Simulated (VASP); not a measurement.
Wanted: the native input for a VASP 6.6.1 run.

```yaml
Task: single point
Functional: PBE
Dispersion: D3(BJ)
Potentials_or_basis: VASP PAW PBE potentials, release 64 (Pt, Se, Te)
Cutoff: 400 eV
k_mesh: 6 × 6 × 1
Occupations: gaussian, width 0.1 eV
Spin: no spin polarisation
Dipole_correction: yes
Further_INCAR_settings: ALGO = Normal; EDIFF = 1e-06; NBANDS = 18; NELMDL = -8
```

The structure of TePtSe lies in POSCAR:

```
TePtSe
1.0
    3.4362521600      0.0000000000      0.0000000000
   -1.7181260800      2.9758816644      0.0000000000
    0.0000000000      0.0000000000     32.0000000000
Pt Se Te
1 1 1
Direct
    0.0000000000      0.0000000000      0.5000000000
    0.3333333333      0.6666666667      0.5504066939
    0.3333333333      0.6666666667      0.4495933061
```

These files were run (other wordings do the same):

INCAR

```
PREC = Accurate
ENCUT = 400
EDIFF = 1E-6
ISMEAR = 0
SIGMA = 0.1
LREAL = False
LASPH = True
NELM = 120
ALGO = Normal
ISIF = 2
LWAVE = False
LCHARG = False
LDIPOL = True
IDIPOL = 3
DIPOL = 0.5 0.5 0.500
GGA = PE
IVDW = 12
NBANDS = 18
GGA_COMPAT = False
NELMDL = -8
```

KPOINTS

```
regular mesh
0
Gamma
  6 6 1
```

Potentials or basis: VASP PAW PBE potentials, release 64 (Pt, Se, Te).

Command:

```sh
$ cat potpaw_PBE.64/Pt/POTCAR potpaw_PBE.64/Se/POTCAR potpaw_PBE.64/Te/POTCAR > POTCAR
$ mpirun -np 1 vasp_std > vasp.out
```

Results of the run:

```yaml
Largest_force: 1.798 eV/Å
Band_gap_on_the_k_mesh: zero (bands 11 and 12 overlap by 1.27 eV)
Dispersion_energy_per_atom: -0.385 eV
```

Caveat: spin-orbit coupling is left out, which moves the levels of the heavy elements.

Run time: 76 s on 1 thread of Intel(R) Xeon(R) Processor (Emerald Rapids) (shared host), peak memory 0.35 GiB.
